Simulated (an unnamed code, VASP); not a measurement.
## Two plane-wave programs on Al2O3

```
Al O
1.0
     2.88028   -3.12499    0.00000
     2.88028    3.12499    0.00000
     0.00000    0.00000    6.20646
Al O
4 6
Direct
  0.00000 0.00000 0.79981
  0.00000 0.00000 0.20019
  0.50000 0.50000 0.00000
  0.50000 0.50000 0.50000
  0.71150 0.71150 0.71343
  0.71150 0.71150 0.28657
  0.28850 0.28850 0.71343
  0.28850 0.28850 0.28657
  0.20822 0.79178 0.00000
  0.79178 0.20822 0.00000
```

Change from the starting cell: ordered vacancies on the anion sites of rutile (Cmmm, No. 65).

Alike in both runs: functional PBE; k mesh 6 × 6 × 6; occupations gaussian, width 0.02 eV; no spin polarisation.

The unnamed code relaxed the structure, and its values are those at the end. VASP's run is a single point on that final structure, the one shown.

|  | VASP | unnamed code |
| --- | --- | --- |
| version | VASP 6.6.1 | unnamed code |
| potentials or method | VASP PAW PBE potentials, release 64 (Al, O) | scalar-relativistic, plane waves, PAW |
| plane-wave cutoff (eV) | 520 | 420 |
| valence electrons in the cell | 48 | 48 |

The unnamed code gave:

| Property | Result |
| --- | --- |
| gap on the k mesh at the Fermi level (eV) | 2.36 |
| least direct gap on the mesh (eV) | 2.87 |
| pressure (GPa) | 0.0 |
| rms of the force components (eV/Å) | 0.002 |

Question: What did VASP give for the same quantities?

Answer: gap on the k mesh at the Fermi level (eV): 2.34; least direct gap on the mesh (eV): 2.85; pressure (GPa): 0.0; rms of the force components (eV/Å): 0.007.

Run times:

|  | unnamed code | VASP |
| --- | --- | --- |
| wall time | 13 s | not given |
| run on | 1 thread | 1 core |
| processor | Intel Xeon 6975P-C (Granite Rapids) | virtual AMD Turin |
| launch command | `dft run input.yaml --threads 1 --pin off --max-ram 2560MiB --backend cpu --events-out ev --progress --plain --runs-dir out` | `mpirun -np 1 vasp_std > vasp.out` |

Each time is that of a single run on a shared host, so it is rough. The unnamed code's time covers its whole relaxation, of 2 steps. The unnamed code was a development build.
